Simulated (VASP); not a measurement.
# Cu (Pm-3m) in VASP: single point with r2SCAN

Aim: the single point of Cu with r2SCAN.

All numbers are computed with VASP 6.6.1; they aren't measurements. Logs are shortened: lines on timing, memory, paths and dates and some standing lists are left out, and cuts for length are marked.

### 1 The cell of the first run

The structure is cubic, space group Pm-3m (No. 221). Conventional cell: a = 2.253 Å, b = 2.253 Å, c = 2.253 Å, α = 90.00°, β = 90.00°, γ = 90.00°. Within 3.0 Å of Cu (site symmetry m-3m) lie 6 Cu at 2.25 Å.

This isn't the form of Cu at room conditions, which is fcc.

### 2 Single point, r2SCAN

Contents of POSCAR:

```
Cu
1.0
   -0.7510976984      1.5021953968      1.5021953968
    1.5021953968     -0.7510976984      1.5021953968
    1.5021953968      1.5021953968     -0.7510976984
Cu
1
Direct
    0.0000000000      0.0000000000      0.0000000000
```

Contents of INCAR.step1:

```
SYSTEM = Cu
PREC = Accurate
ENCUT = 520
ISMEAR = 0
SIGMA = 0.15
LREAL = .FALSE.
LASPH = .TRUE.
NELM = 60
NBANDS = 12
GGA = PE
ALGO = Normal
EDIFF = 1E-4
LWAVE = .TRUE.
LCHARG = .FALSE.
```

Contents of INCAR.step2:

```
SYSTEM = Cu
PREC = Accurate
ENCUT = 520
EDIFF = 1E-7
ISMEAR = 0
SIGMA = 0.15
LREAL = .FALSE.
LASPH = .TRUE.
NELM = 60
ALGO = Normal
ISIF = 2
LWAVE = .FALSE.
LCHARG = .FALSE.
METAGGA = R2SCAN
LMIXTAU = .TRUE.
NBANDS = 12
ISTART = 1
```

Contents of KPOINTS:

```
regular mesh
0
G
  32 32 32
  0 0 0
```

Potentials or basis: VASP PAW PBE potentials, release 64 (Cu).

On the command line:

```sh
$ cat potpaw_PBE.64/Cu/POTCAR > POTCAR
$ cp INCAR.step1 INCAR
$ mpirun -np 1 vasp_std > vasp.out
$ cp INCAR.step2 INCAR
$ mpirun -np 1 vasp_std > vasp.out
```

OUTCAR:

```text
SYSTEM = Cu
   PREC = Accurate
   ENCUT = 520
   EDIFF = 1E-7
   ISMEAR = 0
   LREAL = .FALSE.
   LASPH = .TRUE.
   NELM = 60
   ISIF = 2
   METAGGA = R2SCAN
   ISTART = 1

 ion  position               nearest neighbor table
   1  0.000  0.000  0.000-

  LATTYP: Found a simple cubic cell.
 ALAT       =     2.2532930952

  Lattice vectors:

 A1 = (  -0.7510976984,   1.5021953968,   1.5021953968)
 A2 = (   1.5021953968,  -0.7510976984,   1.5021953968)
 A3 = (   1.5021953968,   1.5021953968,  -0.7510976984)

Analysis of symmetry for initial positions (statically):
=====================================================================
 Subroutine PRICEL returns:
 Original cell was already a primitive cell.

 Routine SETGRP: Setting up the symmetry group for a
 simple cubic supercell.

 Subroutine GETGRP returns: Found 48 space group operations
 (whereof 48 operations were pure point group operations)
 out of a pool of 48 trial point group operations.

The static configuration has the point symmetry O_h .

Analysis of symmetry for dynamics (positions and initial velocities):
=====================================================================
 Subroutine PRICEL returns:
 Original cell was already a primitive cell.

 Routine SETGRP: Setting up the symmetry group for a
 simple cubic supercell.

 Subroutine GETGRP returns: Found 48 space group operations
 (whereof 48 operations were pure point group operations)
 out of a pool of 48 trial point group operations.

The dynamic configuration has the point symmetry O_h .

 Subroutine INISYM returns: Found 48 space group operations
 (whereof 48 operations are pure point group operations),
 and found     1 'primitive' translations

----------------------------------------------------------------------------------------

                                     Primitive cell

  volume of cell :      11.4407

  direct lattice vectors                    reciprocal lattice vectors
    -0.751097698  1.502195397  1.502195397    -0.147931636  0.295863271  0.295863271
     1.502195397 -0.751097698  1.502195397     0.295863271 -0.147931636  0.295863271
     1.502195397  1.502195397 -0.751097698     0.295863271  0.295863271 -0.147931636

  length of vectors
     2.253293095  2.253293095  2.253293095     0.443794907  0.443794907  0.443794907

  position of ions in fractional coordinates (direct lattice)
     0.000000000  0.000000000  0.000000000

  ion indices of the primitive-cell ions
   primitive index   ion index
                 1           1

----------------------------------------------------------------------------------------

 KPOINTS: regular mesh

Automatic generation of k-mesh.
 Grid dimensions read from file:
 generate k-points for:   32   32   32

 Generating k-lattice:

  Cartesian coordinates                     Fractional coordinates (reciprocal lattice)
    -0.004622864  0.009245727  0.009245727     0.031250000  0.000000000  0.000000000
     0.009245727 -0.004622864  0.009245727     0.000000000  0.031250000  0.000000000
     0.009245727  0.009245727 -0.004622864     0.000000000  0.000000000  0.031250000

  Length of vectors
     0.013868591  0.013868591  0.013868591

  Shift w.r.t. Gamma in fractional coordinates (k-lattice)
     0.000000000  0.000000000  0.000000000

 Subroutine IBZKPT returns following result:
 ===========================================

 Found    969 irreducible k-points:

 Following reciprocal coordinates:
            Coordinates               Weight
  0.000000  0.000000  0.000000      1.000000
  0.031250  0.000000  0.000000      6.000000
  0.062500  0.000000  0.000000      6.000000
  0.093750  0.000000  0.000000      6.000000
  0.125000  0.000000  0.000000      6.000000
  0.156250  0.000000  0.000000      6.000000
[... 16 lines left out ...]
  0.187500  0.031250  0.000000     24.000000
  0.218750  0.031250  0.000000     24.000000
 [... further k-points ...]
   k-points           NKPTS =    969   k-points in BZ     NKDIM =    969   number of bands    NBANDS=     12
   number of dos      NEDOS =    301   number of ions     NIONS =      1
   total plane-waves  NPLWV =   5832
   dimension x,y,z NGX =    18 NGY =   18 NGZ =   18
   dimension x,y,z NGXF=    36 NGYF=   36 NGZF=   36
   ions per type =               1
   NGX,Y,Z   is equivalent  to a cutoff of  13.28, 13.28, 13.28 a.u.
   NGXF,Y,Z  is equivalent  to a cutoff of  26.56, 26.56, 26.56 a.u.
 SYSTEM =  Cu
   PREC   = accura    normal or accurate (medium, high low for compatibility)
   ISTART =      1    job   : 0-new  1-cont  2-samecut
   ICHARG =      0    charge: 1-file 2-atom 10-const
   ISPIN  =      1    spin polarized calculation?
   LNONCOLLINEAR =      F non collinear calculations
   LSORBIT =      F    spin-orbit coupling
   LASPH  =      T    aspherical Exc in radial PAW
   ENCUT  =  520.0 eV  38.22 Ry    6.18 a.u.   4.19  4.19  4.19*2*pi/ulx,y,z
   NELM   =     60;   NELMIN=  2; NELMDL=  0     # of ELM steps
   EDIFF  = 0.1E-06   stopping-criterion for ELM
   LREAL  =      F    real-space projection
   EDIFFG = 0.1E-05   stopping-criterion for IOM
   NSW    =      0    number of steps for IOM
   IBRION =     -1    ionic relax: 0-MD 1-quasi-New 2-CG
   NFREE  =      0    steps in history (QN), initial steepest desc. (CG)
   ISIF   =      2    stress and relaxation
   ISYM   =      2    0-nonsym 1-usesym 2-fastsym
   POTIM  = 0.5000    time-step for ionic-motion
   TEBEG  =    0.0;   TEEND  =   0.0 temperature during run
   PSTRESS=    0.0 pullay stress
   NELECT =      11.0000    total number of electrons
   NUPDOWN=      -1.0000    fix difference up-down
   EMIN   =  10.00;   EMAX   =-10.00  energy-range for DOS
   EFERMI =   0.00;   METHOD = LEGACY
   ISMEAR =     0;   SIGMA  =   0.15  broadening in eV -4-tet -1-fermi 0-gaus
   EFERMI_NEDOS =   21; number of points for ismear=-14 and -15
   IALGO  =     38    algorithm
   IMIX   =      4    mixing-type and parameters
     AMIX     =   0.40;   BMIX     =  1.00
     AMIX_MAG =   1.60;   BMIX_MAG =  1.00
  volume/ion in A,a.u.               =      11.44        77.21
  Fermi-wavevector in a.u.,A,eV,Ry     =   1.615802  3.053422 35.522293  2.610815
  Thomas-Fermi vector in A             =   2.710491
   LORBIT       =      0    0 simple, 1 ext, 2 COOP (PROOUT), +10 PAW based schemes
   METAGGA = R2SCAN    functional components
   LHFCALC =     F    Hartree Fock is set to
   AEXX    =    0.0000 exact exchange contribution
   IVDW    =     0    specifies the selected vdW correction
   LEPSILON=     F    determine dielectric tensor
   LRPA    =     F    only Hartree local field effects (RPA)
 non-spin polarized calculation
 Gauss-broadening in eV      SIGMA  =   0.15
  energy-cutoff  :      520.00
  volume of cell :       11.44
 maximum number of plane-waves:       320
 NGX is ok and might be reduce to    18

 number of electron      11.0000016 magnetization

 Free energy of the ion-electron system (eV)
  ---------------------------------------------------
  ext. energy  EPLUGINS =         0.00000000
  ---------------------------------------------------
  free energy    TOTEN  =       -10.19112775 eV

  energy without entropy =      -10.18862610  energy(sigma->0) =      -10.18987693

 E-fermi :   7.6952     XC(G=0): -13.7824

 val. band max:        7.6906302202   @ k =   0.3438   0.3438   0.0938
 cond. band min:       7.7035610150   @ k =   0.4375   0.1875   0.0937
 fundamental gap:      0.0129307948
 Fermi energy:         7.6952314992

 k-point     1 :       0.0000    0.0000    0.0000
  band No.  band energies     occupation
      1      -1.9530      2.00000
      2       2.8251      2.00000
      3       2.8251      2.00000
      4       6.1867      2.00000
      5       6.1867      2.00000
      6       6.1867      2.00000
      7      28.3828      0.00000
      8      28.3828      0.00000
      9      28.3828      0.00000
     10      32.0400      0.00000
     11      32.0400      0.00000
     12      37.3419      0.00000

 k-point     2 :       0.0312    0.0000    0.0000
  band No.  band energies     occupation
      1      -1.9211      2.00000
      2       2.8293      2.00000
      3       2.8387      2.00000
      4       6.1756      2.00000
      5       6.1756      2.00000
      6       6.1875      2.00000
      7      27.7952      0.00000
      8      28.4251      0.00000
      9      28.4251      0.00000
     10      32.0496      0.00000
     11      32.5209      0.00000
     12      37.5062      0.00000

 k-point     3 :       0.0625    0.0000    0.0000
  band No.  band energies     occupation
      1      -1.8258      2.00000
      2       2.8416      2.00000
      3       2.8791      2.00000
      4       6.1431      2.00000
      5       6.1431      2.00000
      6       6.1902      2.00000
      7      26.5486      0.00000
      8      28.5514      0.00000
      9      28.5514      0.00000
     10      32.0786      0.00000
     11      33.4024      0.00000
     12      38.0435      0.00000
[... 286 lines left out ...]
 k-point    23 :       0.1875    0.0312    0.0000
  band No.  band energies     occupation
      1      -0.8151      2.00000
      2       2.9713      2.00000
      3       3.2991      2.00000
      4       5.8309      2.00000
      5       5.8432      2.00000
      6       6.2046      2.00000
      7      20.7120      0.00000
      8      29.1657      0.00000
      9      29.8938      0.00000
     10      32.8147      0.00000
     11      35.5331      0.00000
     12      43.8849      0.00000

 k-point    24 :       0.2188    0.0313    0.0000
  band No.  band energies     occupation
      1      -0.4393      2.00000
      2       3.0129      2.00000
      3       3.4586      2.00000
      4       5.7306      2.00000
      5       5.7422      2.00000
      6       6.2134      2.00000
      7      19.2953      0.00000
      8      29.6194      0.00000
      9      30.4005      0.00000
     10      32.9777      0.00000
     11      35.7421      0.00000
     12      44.7518      0.00000

 [... further k-points ...]

------------------------ aborting loop because EDIFF is reached ----------------------------------------

  FORCE on cell =-STRESS in cart. coord.  units (eV):
  Direction    XX          YY          ZZ          XY          YZ          ZX
  --------------------------------------------------------------------------------------
  -------------------------------------------------------------------------------------
  Total        1.8916493      1.8916493      1.8916493     -0.0000000     -0.0000000      0.0000000
  in kB      264.9098822    264.9098822    264.9098822     -0.0000000     -0.0000000      0.0000000
  external PRESSURE =     264.9098822 kB  Pullay stress =       0.0000000 kB

 VOLUME and BASIS-vectors are now :
 -----------------------------------------------------------------------------
  energy-cutoff  :      520.00
  volume of cell :       11.44
      direct lattice vectors                 reciprocal lattice vectors
    -0.751097698  1.502195397  1.502195397    -0.147931636  0.295863271  0.295863271
     1.502195397 -0.751097698  1.502195397     0.295863271 -0.147931636  0.295863271
     1.502195397  1.502195397 -0.751097698     0.295863271  0.295863271 -0.147931636

 POSITION                                       TOTAL-FORCE (eV/Angst)
 -----------------------------------------------------------------------------------
      0.00000      0.00000      0.00000         0.000000     -0.000000      0.000000
 -----------------------------------------------------------------------------------
    total drift:                                0.000000     -0.000000      0.000000

  FREE ENERGIE OF THE ION-ELECTRON SYSTEM (eV)
  ---------------------------------------------------
  free  energy   TOTEN  =       -10.1911277538 eV

  energy  without entropy=      -10.1886261017  energy(sigma->0) =      -10.18987693
```

It took 4.8 min on 1 thread of Intel Xeon 6975P-C (Granite Rapids), shared host; peak memory 0.23 GiB.

What came out:

| Quantity | Value |
| --- | --- |
| Free energy | -10.1911 eV |
| Pressure | 26.5 GPa |
| Band gap on the k mesh | zero (an odd number of electrons rules out a gap without spin polarisation) |

Levels at points of the mesh, in eV from the Fermi level:
```
           k point  band 1  band 2  band 3  band 4  band 5  band 6  band 7  band 8  band 9  band 10
(0.00, 0.00, 0.00)   -9.65   -4.87   -4.87   -1.51   -1.51   -1.51   20.69   20.69   20.69    24.34
(0.50, 0.00, 0.00)   -5.18   -4.42   -2.56   -2.56   -2.02   -1.42    2.90   26.17   28.65    28.68
(0.50, 0.50, 0.00)   -5.47   -4.05   -2.35   -2.35   -0.73    4.88    4.88   11.35   11.42    33.39
(0.50, 0.50, 0.50)   -4.51   -4.51   -4.51   -0.68   -0.68   12.13   12.13   12.13   14.66    17.64
```

Caveat: the cell stands under pressure; the PAW data sets were made with another functional, which shifts forces and pressure a little.
